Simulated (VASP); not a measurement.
# C (P6/mmm) in VASP: further runs

The runs below take C through relaxation of cell and atoms, with PBEsol.

Everything below comes from runs of VASP 6.6.1. Logs are shortened: lines on timing, memory, paths and dates and some standing lists are left out, and cuts for length are marked.

### Step 1. The cell of the first run

The structure is hexagonal, space group P6/mmm (No. 191). The conventional cell has a = 2.704 Å, b = 2.704 Å, c = 1.676 Å, α = 90.00°, β = 90.00°, γ = 120.00°. Within 2.2 Å of C (site symmetry 6/mmm) lie 14 C at 1.68 to 1.77 Å. C (site symmetry -6m2) has 11 C at 1.56 to 1.77 Å within 2.1 Å.

### Step 2. Relaxation of cell and atoms, PBEsol, target pressure 390 GPa, at which the enthalpy is minimised

INCAR reads:

```
PREC = Accurate
ENCUT = 600
EDIFF = 1E-7
ISMEAR = -1
SIGMA = 0.08
LREAL = False
LASPH = True
NELM = 120
ALGO = Normal
ISIF = 3
LWAVE = False
LCHARG = False
GGA = PS
IBRION = 2
NSW = 60
EDIFFG = -0.005
PSTRESS = 3900.0
GGA_COMPAT = False
NELMIN = 4
```

KPOINTS reads:

```
Automatic mesh
0
Gamma
  14 14 19
```

POSCAR reads:

```
C
1.0
    2.7035900398      0.0000000000      0.0000000000
   -1.3517950199      2.3413776559      0.0000000000
    0.0000000000      0.0000000000      1.6762258247
C
3
Direct
    0.0000000000      0.0000000000      0.0000000000
    0.3333333333      0.6666666667      0.5000000000
    0.6666666667      0.3333333333      0.5000000000
```

Potentials or basis: VASP PAW PBE potentials, release 64 (C).

Command:

```bash
> cat potpaw_PBE.64/C/POTCAR > POTCAR
> mpirun -np 1 vasp_std > vasp.out
```

OUTCAR:

```text
PREC = Accurate
   ENCUT = 600
   EDIFF = 1E-7
   ISMEAR = -1
   LREAL = False
   LASPH = True
   NELM = 120
   ISIF = 3
   GGA = PS
   IBRION = 2
   NSW = 60
   EDIFFG = -0.005
   PSTRESS = 3900.0
   NELMIN = 4

 ion  position               nearest neighbor table
   1  0.000  0.000  0.000-   2 1.77   3 1.77   2 1.77   3 1.77   3 1.77   3 1.77   2 1.77   2 1.77
                             3 1.77   3 1.77   2 1.77   2 1.77
   2  0.333  0.667  0.500-   3 1.56   3 1.56   3 1.56   1 1.77   1 1.77   1 1.77   1 1.77   1 1.77
                             1 1.77
   3  0.667  0.333  0.500-   2 1.56   2 1.56   2 1.56   1 1.77   1 1.77   1 1.77   1 1.77   1 1.77
                             1 1.77

  LATTYP: Found a hexagonal cell.
 ALAT       =     2.7035900398
 C/A-ratio  =     0.6200000000

  Lattice vectors:

 A1 = (   2.7035900398,   0.0000000000,   0.0000000000)
 A2 = (  -1.3517950199,   2.3413776559,   0.0000000000)
 A3 = (   0.0000000000,   0.0000000000,   1.6762258247)

Analysis of symmetry for initial positions (statically):
=====================================================================
 Subroutine PRICEL returns:
 Original cell was already a primitive cell.

 Routine SETGRP: Setting up the symmetry group for a
 hexagonal supercell.

 Subroutine GETGRP returns: Found 24 space group operations
 (whereof 24 operations were pure point group operations)
 out of a pool of 24 trial point group operations.

The static configuration has the point symmetry D_6h.

Analysis of symmetry for dynamics (positions and initial velocities):
=====================================================================
 Subroutine PRICEL returns:
 Original cell was already a primitive cell.

 Routine SETGRP: Setting up the symmetry group for a
 hexagonal supercell.

 Subroutine GETGRP returns: Found 24 space group operations
 (whereof 24 operations were pure point group operations)
 out of a pool of 24 trial point group operations.

The dynamic configuration has the point symmetry D_6h.

 Subroutine INISYM returns: Found 24 space group operations
 (whereof 24 operations are pure point group operations),
 and found     1 'primitive' translations

----------------------------------------------------------------------------------------

                                     Primitive cell

  volume of cell :      10.6107

  direct lattice vectors                    reciprocal lattice vectors
     2.703590040  0.000000000  0.000000000     0.369878563  0.213549488  0.000000000
    -1.351795020  2.341377656  0.000000000     0.000000000  0.427098976  0.000000000
[... 115 lines left out ...]
   IVDW    =     0    specifies the selected vdW correction
   LEPSILON=     F    determine dielectric tensor
   LRPA    =     F    only Hartree local field effects (RPA)
 conjugate gradient relaxation of ions
 non-spin polarized calculation
  energy-cutoff  :      600.00
  volume of cell :       10.61
 maximum number of plane-waves:       379
 NGX is ok and might be reduce to    24

--------------------------------------- Ionic step        1  -------------------------------------------

 number of electron      12.0000000 magnetization

 Free energy of the ion-electron system (eV)
  ---------------------------------------------------
  ext. energy  EPLUGINS =         0.00000000
  ---------------------------------------------------
  free energy    TOTEN  =        -9.78291530 eV

  energy without entropy =       -9.76484428  energy(sigma->0) =       -9.77387979

------------------------ aborting loop because EDIFF is reached ----------------------------------------

  FORCE on cell =-STRESS in cart. coord.  units (eV):
  Direction    XX          YY          ZZ          XY          YZ          ZX
  --------------------------------------------------------------------------------------
  -------------------------------------------------------------------------------------
  Total       27.6136088     27.6136088     26.0304177      0.0000000      0.0000000      0.0000000
  in kB     4169.5474099   4169.5474099   3930.4917144      0.0000000      0.0000000      0.0000000
  external PRESSURE =     189.8621781 kB  Pullay stress =    3900.0000000 kB
[... 100 lines left out ...]
  energy  without entropy=      -10.3029831263  energy(sigma->0) =      -10.31304122

  enthalpy is  TOTEN    =        16.0290567355 eV   P V=       26.3521560444

[... ionic steps 4 to 16 ...]

--------------------------------------- Ionic step       17  -------------------------------------------

 number of electron      12.0000002 magnetization

------------------------ aborting loop because EDIFF is reached ----------------------------------------
[... 73 lines left out ...]
--------------------------------------- Ionic step       19  -------------------------------------------

 number of electron      12.0000002 magnetization

 Free energy of the ion-electron system (eV)
  ---------------------------------------------------
  ext. energy  EPLUGINS =         0.00000000
  ---------------------------------------------------
  free energy    TOTEN  =       -12.60351166 eV

  energy without entropy =      -12.58811491  energy(sigma->0) =      -12.59581328

 E-fermi :  18.6346     XC(G=0): -15.9987

 val. band max:       18.6258100018   @ k =   0.3571   0.0714   0.1053
 cond. band min:      18.6388199546   @ k =   0.2857   0.1429   0.1579
 fundamental gap:      0.0130099528
 Fermi energy:        18.6346418819

 k-point     1 :       0.0000    0.0000    0.0000
  band No.  band energies     occupation
      1     -11.0018      2.00000
      2       4.7579      2.00000
      3       4.7579      2.00000
      4       5.0461      2.00000
      5       5.0461      2.00000
      6       5.4481      2.00000
      7       5.8982      2.00000
      8      25.1312      0.00000
      9      25.1312      0.00000
     10      48.4797      0.00000
[... 287 lines left out ...]
 k-point    24 :       0.3571    0.2857    0.0000
  band No.  band energies     occupation
      1      -6.0498      2.00000
      2      -5.8181      2.00000
      3      -4.7533      2.00000
      4       8.9192      2.00000
      5      11.0086      2.00000
      6      11.0401      2.00000
      7      19.9090      0.00000
      8      20.1550      0.00000
      9      20.4767      0.00000
     10      37.0681      0.00000

 [... further k-points ...]

------------------------ aborting loop because EDIFF is reached ----------------------------------------

  FORCE on cell =-STRESS in cart. coord.  units (eV):
  Direction    XX          YY          ZZ          XY          YZ          ZX
  --------------------------------------------------------------------------------------
  -------------------------------------------------------------------------------------
  Total       27.1976032     27.1976032     27.2073409      0.0000000      0.0000000      0.0000000
  in kB     3899.9043015   3899.9043026   3901.3006062      0.0000000      0.0000000      0.0000000
  external PRESSURE =       0.3697367 kB  Pullay stress =    3900.0000000 kB
[... 22 lines left out ...]
  energy  without entropy=      -12.5881149054  energy(sigma->0) =      -12.59581328

  enthalpy is  TOTEN    =        14.5947589653 eV   P V=       27.1982706221

 reached required accuracy - stopping structural energy minimisation
```

OSZICAR:

```text
N       E                     dE             d eps       ncg     rms          rms(c)
DAV:   1     0.285892831990E+02    0.28589E+02   -0.83875E+03  4872   0.140E+03
DAV:   2    -0.882259301454E+01   -0.37412E+02   -0.34711E+02  6426   0.197E+02
DAV:   3    -0.992217787776E+01   -0.10996E+01   -0.10792E+01  6480   0.283E+01
DAV:   4    -0.992794886124E+01   -0.57710E-02   -0.57506E-02  6112   0.170E+00
[... 157 lines left out ...]
DAV:   1    -0.126035311405E+02   -0.15317E-01   -0.99614E-04  5152   0.325E-01    0.282E-02
DAV:   2    -0.126035171572E+02    0.13983E-04   -0.21808E-05  5826   0.487E-02    0.147E-02
DAV:   3    -0.126035118001E+02    0.53572E-05   -0.85821E-06  5148   0.282E-02    0.278E-03
DAV:   4    -0.126035116963E+02    0.10375E-06   -0.27916E-07  4606   0.552E-03    0.179E-03
DAV:   5    -0.126035116568E+02    0.39546E-07   -0.12286E-08  2696   0.124E-03
  19 F= 0.14594759E+02 E0= 0.14602457E+02  d E =-.111088E-03
```

Run time: 3.1 min. Hardware: 1 thread of Intel Xeon (Emerald Rapids), shared host; peak memory 0.16 GiB.

What came out:

```
Free energy                                                : -12.6035 eV
Relaxed volume                                             : 3.72 Å³/atom
Relaxed cell                                               : a = 3.146 Å, b = 3.146 Å, c = 1.303 Å, α = 90.00°, β = 90.00°, γ = 120.00°
Space group after relaxing (to 0.1 Å)                      : P6/mmm (No. 191)
Energy change on relaxing (the run minimises the enthalpy) : -940.2 meV/atom
Ionic steps                                                : 19
Pressure after relaxing                                    : 390.0 GPa
Band gap on the k mesh                                     : zero (bands 6 and 7 overlap by 15.48 eV)
```

The path:
| step | energy change (eV) | largest force (eV/Å) | pressure (GPa) | volume (Å³) |
| --- | --- | --- | --- | --- |
| 1 | 0.0000 | 0.0000 | 408.99 | 10.61 |
| 2 | -1.5437 | 0.0000 | 329.89 | 11.27 |
| 3 | -0.5402 | 0.0000 | 381.17 | 10.83 |
| 4 | -0.8293 | 0.0000 | 371.54 | 10.90 |
| 5 | -1.7023 | 0.0000 | 361.16 | 11.05 |
| 6 | -2.1182 | 0.0000 | 462.66 | 10.94 |
| 7 | -2.3779 | 0.0000 | 417.82 | 11.00 |
| 8 | -2.2750 | 0.0000 | 366.47 | 11.07 |
| 9 | -2.4295 | 0.0000 | 404.25 | 11.02 |
| 10 | -2.4104 | 0.0000 | 410.04 | 11.01 |
| 11 | -3.2467 | 0.0000 | 386.48 | 11.36 |
| 12 | -2.9217 | 0.0000 | 395.29 | 11.22 |
| 13 | -2.7155 | 0.0000 | 400.82 | 11.13 |
| 14 | -2.6159 | 0.0000 | 403.70 | 11.09 |
| 15 | -2.9156 | 0.0000 | 381.35 | 11.21 |
| 16 | -2.7874 | 0.0000 | 390.98 | 11.16 |
| 17 | -2.7841 | 0.0000 | 391.23 | 11.16 |
| 18 | -2.8053 | 0.0000 | 390.54 | 11.17 |
| 19 | -2.8206 | 0.0000 | 390.04 | 11.17 |

Final structure:
```yaml
crystal:
  lattice:
    - [3.14643, 0.00000, 0.00000]
    - [-1.57322, 2.72489, 0.00000]
    - [0.00000, 0.00000, 1.30323]
  atoms:
    - { symbol: C, position: [0.00000, 0.00000, 0.00000] }
    - { symbol: C, position: [0.33333, 0.66667, 0.50000] }
    - { symbol: C, position: [0.66667, 0.33333, 0.50000] }
```

Caveat: the cell is relaxed towards a set pressure, so the run minimises the enthalpy, not the energy; a cell axis changed by over 15 % at a fixed basis, so the end point is rough; the PAW data sets were made with another functional, which shifts forces and pressure a little.

### Step 3. Relaxation of cell and atoms, PBEsol, target pressure 390 GPa, at which the enthalpy is minimised

This run uses another cell than the first one, of 3.72 Å³/atom.

INCAR reads:

```
SYSTEM = C
ALGO = Normal ; EDIFF = 1E-7
EDIFFG = -0.005 ; ENCUT = 600
GGA = PS ; GGA_COMPAT = .False.
IBRION = 2 ; ISIF = 3
ISMEAR = -1 ; LASPH = .True.
LCHARG = .False. ; LREAL = .False.
LWAVE = .False. ; NELM = 120
NELMIN = 4 ; NSW = 32
PREC = Accurate ; PSTRESS = 3900.0
SIGMA = 0.08
```

KPOINTS reads:

```
k-points
0
Gamma
  14 14 19
  0 0 0
```

POSCAR reads:

```
C
1.0
    3.1463045280      0.0000000000      0.0000000000
   -1.5731522640      2.7247796493      0.0000000000
    0.0000000000      0.0000000000      1.3029508793
C
3
Direct
    0.0000000000      0.0000000000      0.0000000000
    0.3333333333      0.6666666667      0.5000000000
    0.6666666667      0.3333333333      0.5000000000
```

Potentials or basis: VASP PAW PBE potentials, release 64 (C).

Command:

```bash
> cat potpaw_PBE.64/C/POTCAR > POTCAR
> mpirun -np 1 vasp_std > vasp.out
```

Run time: 2.1 min. Hardware: 1 thread of Intel Xeon 8481C, shared host; peak memory 0.14 GiB.

Results (log left out):

```yaml
Free_energy: -12.6073 eV
Relaxed_volume: 3.73 Å³/atom
Relaxed_cell: a = 3.147 Å, b = 3.147 Å, c = 1.303 Å, α = 90.00°, β = 90.00°, γ = 120.00°
Space_group_after_relaxing_to_0.1_Å: P6/mmm (No. 191)
Energy_change_on_relaxing_the_run_minimises_the_enthalpy: -3.9 meV/atom
Ionic_steps: 5
Pressure_after_relaxing: 390.0 GPa
Band_gap_on_the_k_mesh: zero (bands 6 and 7 overlap by 15.51 eV)
```

Step by step:
```tsv
step	energy change (eV)	largest force (eV/Å)	pressure (GPa)	volume (Å³)
1	0.0000	0.0000	390.37	11.17
2	-0.0343	0.0000	388.89	11.18
3	-0.0130	0.0000	389.81	11.18
4	-0.0089	0.0000	390.47	11.17
5	-0.0118	0.0000	390.01	11.18
```

Final structure:
```cif
data_structure
_symmetry_space_group_name_H-M 'P 1'
_symmetry_Int_Tables_number 1
_cell_length_a 3.1473
_cell_length_b 3.1473
_cell_length_c 1.3027
_cell_angle_alpha 90.000
_cell_angle_beta 90.000
_cell_angle_gamma 120.000
_cell_volume 11.18
loop_
_atom_site_label
_atom_site_type_symbol
_atom_site_fract_x
_atom_site_fract_y
_atom_site_fract_z
_atom_site_occupancy
C1 C 0.00000 0.00000 0.00000 1
C2 C 0.33333 0.66667 0.50000 1
C3 C 0.66667 0.33333 0.50000 1
```

Levels at points of the mesh, in eV from the Fermi level:
```csv
k point,band 4,band 5,band 6,band 7,band 8,band 9
"(0.00, 0.00, 0.00)",-13.59,-13.59,-13.19,-12.74,6.48,6.48
"(0.50, 0.00, 0.00)",-16.50,-3.53,-3.40,-1.62,-1.25,0.47
```

Caveat: the cell is relaxed towards a set pressure, so the run minimises the enthalpy, not the energy; the PAW data sets were made with another functional, which shifts forces and pressure a little.

The gap in the log of VASP goes by the Fermi energy; the results here count the filled bands.